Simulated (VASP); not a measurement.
# Co (Im-3m) in VASP: a series of runs

Runs on Co. Level: revPBE. Tasks: single point.

Everything below comes from runs of VASP 6.6.1. Logs are shortened: lines on timing, memory, paths and dates and some standing lists are left out, and cuts for length are marked.

### 1 The cell of the first run

It takes space group Im-3m (No. 229, cubic). The conventional cell has a = 2.666 Å, b = 2.666 Å, c = 2.666 Å, α = 90.00°, β = 90.00°, γ = 90.00°. Within 3.1 Å of Co (site symmetry m-3m) lie 14 Co at 2.31 to 2.67 Å.

This isn't the form of Co at room conditions, which is hcp.

### 2 Single point, revPBE (9.48 Å³/atom)

Input file INCAR:

```
PREC     = Accurate       # precision mode
ENCUT    = 600            # plane-wave cutoff, eV
EDIFF    = 1E-6           # SCF threshold, eV
ISMEAR   = -1             # smearing method
SIGMA    = 0.1            # smearing width, eV
LREAL    = F              # projectors in reciprocal space
LASPH    = T              # aspherical terms in the spheres
NELM     = 120            # most SCF steps
ALGO     = Normal         # electronic algorithm
ISIF     = 2              # what is computed and relaxed
LWAVE    = F              # write WAVECAR
LCHARG   = F              # write CHGCAR
GGA      = RE             # functional
NBANDS   = 10             # bands
GGA_COMPAT= F
```

Input file KPOINTS:

```
Automatic mesh
0
Gamma
  18 18 18
```

Input file POSCAR:

```
Co
1.0
   -1.3330982981      1.3330982981      1.3330982981
    1.3330982981     -1.3330982981      1.3330982981
    1.3330982981      1.3330982981     -1.3330982981
Co
1
Direct
    0.0000000000      0.0000000000      0.0000000000
```

Potentials or basis: VASP PAW PBE potentials, release 64 (Co).

The run is started by

```
> cat potpaw_PBE.64/Co/POTCAR > POTCAR
> mpirun -np 1 vasp_std > vasp.out
```

OUTCAR:

```text
PREC = Accurate
   ENCUT = 600
   EDIFF = 1E-6
   ISMEAR = -1
   LREAL = F
   LASPH = T
   NELM = 120
   ISIF = 2
   GGA = RE

 ion  position               nearest neighbor table
   1  0.000  0.000  0.000-

  LATTYP: Found a body centered cubic cell.
 ALAT       =     2.6661965962

  Lattice vectors:

 A1 = (  -1.3330982981,   1.3330982981,   1.3330982981)
 A2 = (   1.3330982981,  -1.3330982981,   1.3330982981)
 A3 = (   1.3330982981,   1.3330982981,  -1.3330982981)

Analysis of symmetry for initial positions (statically):
=====================================================================
 Subroutine PRICEL returns:
 Original cell was already a primitive cell.

 Routine SETGRP: Setting up the symmetry group for a
 body centered cubic supercell.

 Subroutine GETGRP returns: Found 48 space group operations
 (whereof 48 operations were pure point group operations)
 out of a pool of 48 trial point group operations.

The static configuration has the point symmetry O_h .

Analysis of symmetry for dynamics (positions and initial velocities):
=====================================================================
 Subroutine PRICEL returns:
 Original cell was already a primitive cell.

 Routine SETGRP: Setting up the symmetry group for a
 body centered cubic supercell.

 Subroutine GETGRP returns: Found 48 space group operations
 (whereof 48 operations were pure point group operations)
 out of a pool of 48 trial point group operations.

The dynamic configuration has the point symmetry O_h .

 Subroutine INISYM returns: Found 48 space group operations
 (whereof 48 operations are pure point group operations),
 and found     1 'primitive' translations

----------------------------------------------------------------------------------------

                                     Primitive cell

  volume of cell :       9.4765

  direct lattice vectors                    reciprocal lattice vectors
    -1.333098298  1.333098298  1.333098298     0.000000000  0.375066115  0.375066115
     1.333098298 -1.333098298  1.333098298     0.375066115  0.000000000  0.375066115
     1.333098298  1.333098298 -1.333098298     0.375066115  0.375066115  0.000000000

  length of vectors
     2.308993984  2.308993984  2.308993984     0.530423587  0.530423587  0.530423587

  position of ions in fractional coordinates (direct lattice)
     0.000000000  0.000000000  0.000000000

  ion indices of the primitive-cell ions
   primitive index   ion index
                 1           1

----------------------------------------------------------------------------------------

 KPOINTS: Automatic mesh

Automatic generation of k-mesh.
 Grid dimensions read from file:
 generate k-points for:   18   18   18

 Generating k-lattice:

  Cartesian coordinates                     Fractional coordinates (reciprocal lattice)
     0.000000000  0.020837006  0.020837006     0.055555556  0.000000000  0.000000000
     0.020837006  0.000000000  0.020837006     0.000000000  0.055555556  0.000000000
     0.020837006  0.020837006  0.000000000     0.000000000  0.000000000  0.055555556

  Length of vectors
     0.029467977  0.029467977  0.029467977

  Shift w.r.t. Gamma in fractional coordinates (k-lattice)
     0.000000000  0.000000000  0.000000000

 Subroutine IBZKPT returns following result:
 ===========================================

 Found    195 irreducible k-points:

 Following reciprocal coordinates:
            Coordinates               Weight
  0.000000  0.000000  0.000000      1.000000
  0.055556  0.000000  0.000000     12.000000
  0.111111  0.000000  0.000000     12.000000
  0.166667  0.000000  0.000000     12.000000
  0.222222  0.000000  0.000000     12.000000
  0.277778  0.000000  0.000000     12.000000
[... 16 lines left out ...]
  0.333333  0.111111 -0.000000     48.000000
  0.388889  0.111111 -0.000000     48.000000
 [... further k-points ...]
   k-points           NKPTS =    195   k-points in BZ     NKDIM =    195   number of bands    NBANDS=     10
   number of dos      NEDOS =    301   number of ions     NIONS =      1
   total plane-waves  NPLWV =   5832
   dimension x,y,z NGX =    18 NGY =   18 NGZ =   18
   dimension x,y,z NGXF=    36 NGYF=   36 NGZF=   36
   ions per type =               1
   NGX,Y,Z   is equivalent  to a cutoff of  12.96, 12.96, 12.96 a.u.
   NGXF,Y,Z  is equivalent  to a cutoff of  25.92, 25.92, 25.92 a.u.
 SYSTEM =  unknown system
   PREC   = accura    normal or accurate (medium, high low for compatibility)
   ISTART =      0    job   : 0-new  1-cont  2-samecut
   ICHARG =      2    charge: 1-file 2-atom 10-const
   ISPIN  =      1    spin polarized calculation?
   LNONCOLLINEAR =      F non collinear calculations
   LSORBIT =      F    spin-orbit coupling
   LASPH  =      T    aspherical Exc in radial PAW
   ENCUT  =  600.0 eV  44.10 Ry    6.64 a.u.   4.61  4.61  4.61*2*pi/ulx,y,z
   NELM   =    120;   NELMIN=  2; NELMDL= -5     # of ELM steps
   EDIFF  = 0.1E-05   stopping-criterion for ELM
   LREAL  =      F    real-space projection
   EDIFFG = 0.1E-04   stopping-criterion for IOM
   NSW    =      0    number of steps for IOM
   IBRION =     -1    ionic relax: 0-MD 1-quasi-New 2-CG
   NFREE  =      0    steps in history (QN), initial steepest desc. (CG)
   ISIF   =      2    stress and relaxation
   ISYM   =      2    0-nonsym 1-usesym 2-fastsym
   POTIM  = 0.5000    time-step for ionic-motion
   TEBEG  =    0.0;   TEEND  =   0.0 temperature during run
   PSTRESS=    0.0 pullay stress
   NELECT =       9.0000    total number of electrons
   NUPDOWN=      -1.0000    fix difference up-down
   EMIN   =  10.00;   EMAX   =-10.00  energy-range for DOS
   EFERMI =   0.00;   METHOD = LEGACY
   ISMEAR =    -1;   SIGMA  =   0.10  broadening in eV -4-tet -1-fermi 0-gaus
   EFERMI_NEDOS =   21; number of points for ismear=-14 and -15
   IALGO  =     38    algorithm
   IMIX   =      4    mixing-type and parameters
     AMIX     =   0.40;   BMIX     =  1.00
     AMIX_MAG =   1.60;   BMIX_MAG =  1.00
  volume/ion in A,a.u.               =       9.48        63.95
  Fermi-wavevector in a.u.,A,eV,Ry     =   1.609188  3.040925 35.232103  2.589487
  Thomas-Fermi vector in A             =   2.704938
   LORBIT       =      0    0 simple, 1 ext, 2 COOP (PROOUT), +10 PAW based schemes
   GGA     = RE    functional components
   LHFCALC =     F    Hartree Fock is set to
   AEXX    =    0.0000 exact exchange contribution
   IVDW    =     0    specifies the selected vdW correction
   LEPSILON=     F    determine dielectric tensor
   LRPA    =     F    only Hartree local field effects (RPA)
 non-spin polarized calculation
  energy-cutoff  :      600.00
  volume of cell :        9.48
 maximum number of plane-waves:       329
   NGX =  9   NGY =  9   NGZ =  9

 number of electron       8.9999998 magnetization

 Free energy of the ion-electron system (eV)
  ---------------------------------------------------
  ext. energy  EPLUGINS =         0.00000000
  ---------------------------------------------------
  free energy    TOTEN  =        -6.09769608 eV

  energy without entropy =       -5.99751686  energy(sigma->0) =       -6.04760647

 E-fermi :  12.3198     XC(G=0): -14.1577

 val. band max:       12.3183758537   @ k =   0.2222   0.0556   0.0556
 cond. band min:      12.3199897576   @ k =   0.3889   0.1667   0.0556
 fundamental gap:      0.0016139039
 Fermi energy:        12.3198415095

 k-point     1 :       0.0000    0.0000    0.0000
  band No.  band energies     occupation
      1       2.6918      2.00000
      2      10.1935      2.00000
      3      10.1935      2.00000
      4      10.1935      2.00000
      5      11.9838      1.93289
      6      11.9838      1.93289
      7      39.4265      0.00000
      8      39.4265      0.00000
      9      39.4265      0.00000
     10      45.9313      0.00000

 k-point     2 :       0.0556    0.0000    0.0000
  band No.  band energies     occupation
      1       2.8366      2.00000
      2      10.1502      2.00000
      3      10.1887      2.00000
      4      10.2742      2.00000
      5      11.9382      1.95692
      6      11.9872      1.93068
      7      38.6346      0.00000
      8      39.2709      0.00000
      9      39.3853      0.00000
     10      45.3555      0.00000

 k-point     3 :       0.1111    0.0000    0.0000
  band No.  band energies     occupation
      1       3.2624      2.00000
      2      10.0272      2.00000
      3      10.1631      2.00000
      4      10.5108      2.00000
      5      11.8290      1.98534
      6      11.9982      1.92289
      7      36.7097      0.00000
      8      38.6841      0.00000
      9      39.2777      0.00000
     10      44.7963      0.00000

 k-point     4 :       0.1667    0.0000    0.0000
  band No.  band energies     occupation
      1       3.9398      2.00000
      2       9.8422      2.00000
      3      10.0953      2.00000
      4      10.8853      2.00000
      5      11.7251      1.99479
      6      12.0190      1.90588
      7      34.2144      0.00000
      8      37.6134      0.00000
      9      39.1387      0.00000
     10      42.7487      0.00000
[... 222 lines left out ...]
 k-point    22 :       0.2778    0.1111    0.0000
  band No.  band energies     occupation
      1       6.8149      2.00000
      2       9.1972      2.00000
      3       9.8869      2.00000
      4      11.7206      1.99502
      5      12.2562      1.30799
      6      13.0377      0.00152
      7      26.2409      0.00000
      8      31.5984      0.00000
      9      35.9134      0.00000
     10      40.2416      0.00000

 k-point    23 :       0.3333    0.1111   -0.0000
  band No.  band energies     occupation
      1       7.1830      2.00000
      2       9.0448      2.00000
      3      10.3763      2.00000
      4      11.8398      1.98368
      5      12.3569      0.81688
      6      13.7939      0.00000
      7      23.8141      0.00000
      8      30.8823      0.00000
      9      34.9349      0.00000
     10      40.1946      0.00000

 k-point    24 :       0.3889    0.1111   -0.0000
  band No.  band energies     occupation
      1       7.2799      2.00000
      2       8.9499      2.00000
      3      10.8689      2.00000
      4      11.9067      1.96839
      5      12.5067      0.26738
      6      14.5677      0.00000
      7      21.9049      0.00000
      8      30.4290      0.00000
      9      34.3174      0.00000
     10      40.1627      0.00000

 [... further k-points ...]

------------------------ aborting loop because EDIFF is reached ----------------------------------------

  FORCE on cell =-STRESS in cart. coord.  units (eV):
  Direction    XX          YY          ZZ          XY          YZ          ZX
  --------------------------------------------------------------------------------------
  -------------------------------------------------------------------------------------
  Total        2.1837635      2.1837635      2.1837635      0.0000000     -0.0000000      0.0000000
  in kB      369.2067770    369.2067770    369.2067770      0.0000000     -0.0000000      0.0000000
  external PRESSURE =     369.2067770 kB  Pullay stress =       0.0000000 kB

 VOLUME and BASIS-vectors are now :
 -----------------------------------------------------------------------------
  energy-cutoff  :      600.00
  volume of cell :        9.48
      direct lattice vectors                 reciprocal lattice vectors
    -1.333098298  1.333098298  1.333098298     0.000000000  0.375066115  0.375066115
     1.333098298 -1.333098298  1.333098298     0.375066115  0.000000000  0.375066115
     1.333098298  1.333098298 -1.333098298     0.375066115  0.375066115  0.000000000

 POSITION                                       TOTAL-FORCE (eV/Angst)
 -----------------------------------------------------------------------------------
      0.00000      0.00000      0.00000         0.000000      0.000000      0.000000
 -----------------------------------------------------------------------------------
    total drift:                                0.000000      0.000000      0.000000

  FREE ENERGIE OF THE ION-ELECTRON SYSTEM (eV)
  ---------------------------------------------------
  free  energy   TOTEN  =        -6.0976960811 eV

  energy  without entropy=       -5.9975168638  energy(sigma->0) =       -6.04760647
```

Wall time 16 s (1 thread of Intel Xeon 8259CL, shared host); peak memory 0.14 GiB.

What came out:

```
Free energy            : -6.0977 eV
Pressure               : 36.9 GPa
Band gap on the k mesh : zero (an odd number of electrons rules out a gap without spin polarisation)
```

Caveat: the cell stands under pressure; the PAW data sets were made with another functional, which shifts forces and pressure a little; the run has no spin polarisation. Spin polarisation is off, so any magnetic state and its effect on volume and gap are missing.

### 3 Single point, revPBE (9.91 Å³/atom)

This run uses another cell than the first one, of 9.91 Å³/atom.

Input file INCAR:

```
SYSTEM = Co
PREC = Accurate ; ENCUT = 600
EDIFF = 1E-6 ; ISMEAR = -1
SIGMA = 0.1 ; LREAL = .False.
LASPH = .True. ; NELM = 120
ALGO = Normal ; ISIF = 2
LWAVE = .False. ; LCHARG = .False.
GGA = RE ; NBANDS = 10
GGA_COMPAT = .False.
```

Input file KPOINTS:

```
regular mesh
0
Gamma
  18 18 18
  0 0 0
```

Input file POSCAR:

```
Co
1.0
   -1.3529982215      1.3529982215      1.3529982215
    1.3529982215     -1.3529982215      1.3529982215
    1.3529982215      1.3529982215     -1.3529982215
Co
1
Direct
    0.0000000000      0.0000000000      0.0000000000
```

Potentials or basis: VASP PAW PBE potentials, release 64 (Co).

The run is started by

```
> cat potpaw_PBE.64/Co/POTCAR > POTCAR
> mpirun -np 1 vasp_std > vasp.out
```

Wall time 19 s (1 thread of Intel Xeon 8259CL, shared host); peak memory 0.15 GiB.

Results (log left out):

```yaml
Free_energy: -6.1754 eV
Pressure: 21.4 GPa
Band_gap_on_the_k_mesh: zero (an odd number of electrons rules out a gap without spin polarisation)
```

Levels at points of the mesh, in eV from the Fermi level:
```tsv
k point	band 3	band 4	band 5	band 6	band 7	band 8
(0.00, 0.00, 0.00)	-1.99	-1.99	-0.31	-0.31	26.67	26.67
(0.50, 0.00, 0.00)	-0.34	-0.08	0.37	0.98	8.32	19.72
(0.50, 0.50, 0.50)	0.68	0.68	0.68	10.77	10.77	10.77
```

Caveat: the cell stands under pressure; the PAW data sets were made with another functional, which shifts forces and pressure a little; the run has no spin polarisation. Spin polarisation is off, so any magnetic state and its effect on volume and gap are missing.

(Part 1 of 2 ends here.)
